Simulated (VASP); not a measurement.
Write the native input for VASP 6.6.1 that does the following.

```yaml
Task: single point
Functional: r2SCAN
Potentials_or_basis: VASP PAW PBE potentials, release 64 (Al, N)
Cutoff: 660 eV
k_mesh: 12 × 12 × 4
Occupations: gaussian, width 0.05 eV
Spin: no spin polarisation
Dipole_correction: no
Further_INCAR_settings: ALGO = Normal; EDIFF = 1e-06; NBANDS = 16
```

The system is AlN.

```xyz
4
Lattice="3.0774 -0.0010 -0.0011 -1.5395 2.6834 -0.0212 -0.0018 -0.0403 5.0139" Properties=species:S:1:pos:R:3 pbc="T T T"
Al    0.1982    1.7661    0.0324
Al    1.5050    1.1046    2.5455
N    -0.0573    1.6708    2.0312
N     1.4265    0.7520    4.2207
```

This cell differs from its parent crystal: atoms moved at random and the cell strained at random.

One way to write it, as run:

POSCAR

```
AlN
1.0
    3.0773956249     -0.0009592410     -0.0011499718
   -1.5395285394      2.6833828580     -0.0212041752
   -0.0018428201     -0.0403001122      5.0138650967
Al N
2 2
Direct
    0.3938327523      0.6584587025      0.0093419863
    0.6992444927      0.4195482218      0.5096343930
    0.2962389914      0.6288822108      0.4078421780
    0.6106837636      0.2931108649      0.8431814426
```

INCAR.step1

```
SYSTEM = AlN
  ALGO = Normal
  EDIFF = 1E-5
  ENCUT = 660
  GGA = PE
  GGA_COMPAT = .False.
  ISMEAR = 0
  LASPH = .True.
  LCHARG = .False.
  LREAL = .False.
  LWAVE = .True.
  NBANDS = 16
  NELM = 120
  PREC = Accurate
  SIGMA = 0.05
```

INCAR.step2

```
SYSTEM = AlN
  ALGO = Normal
  EDIFF = 1E-6
  ENCUT = 660
  GGA_COMPAT = .False.
  ISIF = 2
  ISMEAR = 0
  ISTART = 1
  LASPH = .True.
  LCHARG = .False.
  LMIXTAU = .True.
  LREAL = .False.
  LWAVE = .False.
  METAGGA = R2SCAN
  NBANDS = 16
  NELM = 120
  PREC = Accurate
  SIGMA = 0.05
```

KPOINTS

```
k-points
0
Gamma
  12 12 4
  0 0 0
```

Potentials or basis: VASP PAW PBE potentials, release 64 (Al, N).

Run with:

```bash
$ cat potpaw_PBE.64/Al/POTCAR potpaw_PBE.64/N/POTCAR > POTCAR
$ cp INCAR.step1 INCAR
$ mpirun -np 1 vasp_std > vasp.out
$ cp INCAR.step2 INCAR
$ mpirun -np 1 vasp_std > vasp.out
```

It gave:

* Pressure: 15.6 GPa
* Largest force: 6.028 eV/Å
* Band gap on the k mesh: 3.68 eV

Caveat: the cell differs from its parent crystal (atoms moved at random and the cell strained at random); the stress differs along the axes, from 1 to 30 GPa; the PAW data sets were made with another functional, which shifts forces and pressure a little.

Wall time 14 min on 1 thread of Oxide Virtual Turin-like Processor, with other jobs on the host, peak memory 0.32 GiB.
